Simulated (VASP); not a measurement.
# CrCuO2: single point with PBE

Crystal: CrCuO2.

```
CELL_PARAMETERS angstrom
1.50627 0.86964 5.70422
-1.50627 0.86964 5.70422
0.00000 -1.73929 5.70422
ATOMIC_POSITIONS crystal
Cr 0.50000 0.50000 0.50000
Cu 0.00000 0.00000 0.00000
O 0.10843 0.10843 0.10843
O 0.89157 0.89157 0.89157
```

```
Program                : VASP 6.6.1
Task                   : single point
Functional             : PBE
Potentials or basis    : VASP PAW PBE potentials, release 64 (Cr_pv, Cu, O)
Cutoff                 : 600 eV
k mesh                 : 14 × 14 × 14
Occupations            : gaussian, width 0.05 eV
Spin                   : no spin polarisation
Dipole correction      : no
Further INCAR settings : ALGO = Normal; EDIFF = 1e-06; NBANDS = 26
```

```
Pressure               : -6.8 GPa
Largest force          : 0.322 eV/Å
Band gap on the k mesh : zero (an odd number of electrons rules out a gap without spin polarisation)
```

Forces on the atoms (eV/Å):
```
Cr   0.000  0.000  0.000
Cu   0.000  0.000  0.000
O    0.000  0.000 -0.322
O    0.000  0.000  0.322
```

Stress tensor (GPa, compression positive):
```
-12.59   0.00   0.00
  0.00 -12.59   0.00
  0.00   0.00   4.77
```

Levels at points of the mesh, in eV from the Fermi level:
```
           k point  band 13  band 14  band 15  band 16  band 17  band 18  band 19  band 20  band 21  band 22
(0.00, 0.00, 0.00)    -2.60    -2.60    -2.31    -2.31    -0.60    -0.60    -0.22     1.73     2.63     2.63
(0.50, 0.00, 0.00)    -2.14    -2.02    -1.97    -1.13    -0.81     0.03     0.21     2.04     2.43     2.50
(0.50, 0.50, 0.00)    -2.57    -2.25    -2.02    -1.54    -0.27     0.04     0.22     1.93     2.31     2.60
(0.50, 0.50, 0.50)    -2.59    -2.59    -1.66    -1.66    -0.62    -0.62     0.36     2.44     2.44     2.60
```

Run time: 8 min on 1 thread of Intel(R) Xeon(R) 6975P-C (Granite Rapids), with other jobs on the host, peak memory 0.64 GiB.

Caveat: the cell stands under tension; an odd number of electrons without spin polarisation forces a metal; a magnetic or distorted state may lie lower; the run has no spin polarisation; semilocal functionals often make such compounds metallic where correlation or magnetic order opens a gap, which also shifts bond lengths. Spin polarisation is off, so any magnetic state and its effect on volume and gap are missing.
